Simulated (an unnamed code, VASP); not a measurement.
**One calculation of C, two programs**

```
C
1.0
     6.14593    2.12901    0.00000
    -4.91674    4.25802    0.00000
     0.00000    0.00000   21.92982
C
14
Direct
  0.04900 0.31027 0.64684
  0.18973 0.73873 0.64684
  0.33333 0.16667 0.63652
  0.47562 0.59610 0.63807
  0.62048 0.02438 0.63807
  0.76127 0.45100 0.64684
  0.90390 0.87952 0.63807
  0.09514 0.12080 0.63950
  0.23711 0.54753 0.64432
  0.37920 0.97434 0.63950
  0.52566 0.40486 0.63950
  0.66667 0.83333 0.64254
  0.81042 0.26289 0.64432
  0.95247 0.68958 0.64432
```

Alike in both runs: task single point; functional PBEsol; dispersion D3(BJ); k mesh 6 × 6 × 1; occupations gaussian, width 0.04 eV; no spin polarisation.

|  | VASP | unnamed code |
| --- | --- | --- |
| version | VASP 6.6.1 | unnamed code |
| potentials or method | VASP PAW PBE potentials, release 64 (C) | scalar-relativistic, plane waves, PAW |
| plane-wave cutoff (eV) | 520 | 420 |
| valence electrons in the cell | 56 | 56 |

The unnamed code gave:

| Property | Result |
| --- | --- |
| gap on the k mesh at the Fermi level (eV) | 0.05 |
| least direct gap on the mesh (eV) | 0.05 |
| rms of the force components (eV/Å) | 0.585 |

Question: Which values does VASP return?

Answer: gap on the k mesh at the Fermi level (eV): 0.05; least direct gap on the mesh (eV): 0.05; rms of the force components (eV/Å): 0.582.

VASP's potentials were made for PBE, not for PBEsol, and the unnamed code warns of the same on its side. Atom by atom the forces differ by 0.004 eV/Å (rms over components). The unnamed code's warnings: xc potential rough in thin density.

How long it took:

- unnamed code: 7.9 s of wall time on 4 threads of an Arm Neoverse V2, started by `dft run input.yaml --threads 4 --pin off --max-ram 12288MiB --backend cpu --events-out ev --progress --plain --runs-dir out`.

Each time is that of a single run on a host shared with other jobs, which can slow it. A time includes anything else that the run computed. The unnamed code was a development build. These times show the scale of the cost.
